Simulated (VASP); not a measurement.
Write the native input for VASP 6.6.1 that does the following.

| Property | Result |
| --- | --- |
| Task | single point |
| Functional | PBE |
| Dispersion | D3(BJ) |
| Potentials or basis | VASP PAW PBE potentials, release 64 (Zr_sv, S) |
| Cutoff | 400 eV |
| k mesh | 9 × 9 × 1 |
| Occupations | gaussian, width 0.05 eV |
| Spin | no spin polarisation |
| Dipole correction | yes |
| Further INCAR settings | ALGO = Normal; EDIFF = 1e-06; NBANDS = 33; NELMDL = -8 |

The structure of ZrS2 lies in POSCAR:

```
ZrS2
1.0
    3.5417235633      0.0000000000      0.0000000000
   -1.7708617817      3.0672225790      0.0000000000
    0.0000000000      0.0000000000     23.8028227272
Zr S
2 4
Direct
    0.0000000000      0.0000000000      0.2552514780
    0.1666666667      0.3333333333      0.5258669188
    0.3333333333      0.6666666667      0.3214497478
    0.3333333333      0.6666666667      0.1890532082
    0.5000000000      1.0000000000      0.5920651886
    0.5000000000      1.0000000000      0.4596686489
```

The input as run:

INCAR

```
PREC = Accurate ; ENCUT = 400
EDIFF = 1E-6 ; ISMEAR = 0
SIGMA = 0.05 ; LREAL = F
LASPH = T ; NELM = 120
ALGO = Normal ; ISIF = 2
LWAVE = F ; LCHARG = T
LDIPOL = T ; IDIPOL = 3
DIPOL = 0.5 0.5 0.391 ; GGA = PE
IVDW = 12 ; LELF = T
LVHAR = T ; LVACPOTAV = T
NBANDS = 33 ; GGA_COMPAT = F
NELMDL = -8
```

KPOINTS

```
Automatic mesh
0
Gamma
  9 9 1
```

Potentials or basis: VASP PAW PBE potentials, release 64 (Zr_sv, S).

The run is started by

```sh
$ cat potpaw_PBE.64/Zr_sv/POTCAR potpaw_PBE.64/S/POTCAR > POTCAR
$ mpirun -np 1 vasp_std > vasp.out
```

It gave:

- Largest force: 0.062 eV/Å
- Band gap on the k mesh: 0.71 eV, indirect (least direct gap 1.00 eV)
- Dispersion energy per atom: -0.293 eV

Wall time 8.8 min on 1 thread of AMD EPYC 7R13, on a shared host, peak memory 0.33 GiB.
